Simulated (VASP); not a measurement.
The system is Fe.

```
CELL_PARAMETERS angstrom
-1.47553 1.47553 1.37956
1.47553 -1.47553 1.37956
1.47553 1.47553 -1.37956
ATOMIC_POSITIONS crystal
Fe 0.00000 0.00000 0.00000
```

```yaml
Program: VASP 6.6.1
Task: relaxation of cell and atoms
Functional: PBE
Potentials_or_basis: VASP PAW PBE potentials, release 64 (Fe)
Cutoff: 600 eV
k_mesh: 20 × 20 × 20
Occupations: gaussian, width 0.1 eV
Spin: collinear spin, ferromagnetic start
Starting_moments: "[2.71] μB"
```

At the start: pressure -8.2 GPa; volume 12.01 Å³/atom.

Question: Where does the relaxation end?

Answer: Over 8 steps the energy falls by 32.6 meV/atom and the volume is 11.35 Å³/atom (-5.5 %); space group I4/mmm (No. 139, to 0.1 Å) before, Im-3m (No. 229, to 0.1 Å); moment 2.20 μB per cell.

The path:
```csv
step,energy change (eV),largest force (eV/Å),pressure (GPa),volume (Å³)
1,0.0000,0.0000,-8.17,12.01
2,-0.0198,0.0000,6.54,10.98
3,-0.0247,0.0000,1.50,11.27
4,-0.0307,0.0000,1.27,11.27
5,-0.0321,0.0000,1.20,11.28
6,-0.0323,0.0000,1.19,11.28
7,-0.0323,0.0000,-1.18,11.43
8,-0.0326,0.0000,-0.01,11.35
```

Final structure:
```
CELL_PARAMETERS angstrom
-1.41575 1.41575 1.41597
1.41575 -1.41575 1.41597
1.41575 1.41575 -1.41597
ATOMIC_POSITIONS crystal
Fe 0.00000 0.00000 0.00000
```

Cost: the PBE cell relaxation behind this took 5.2 min (wall time) on one MPI rank of Intel Xeon 6975P-C (Granite Rapids). Launch command: `mpirun -np 1 vasp_std > vasp.out`. The host was shared, so the time is rough.
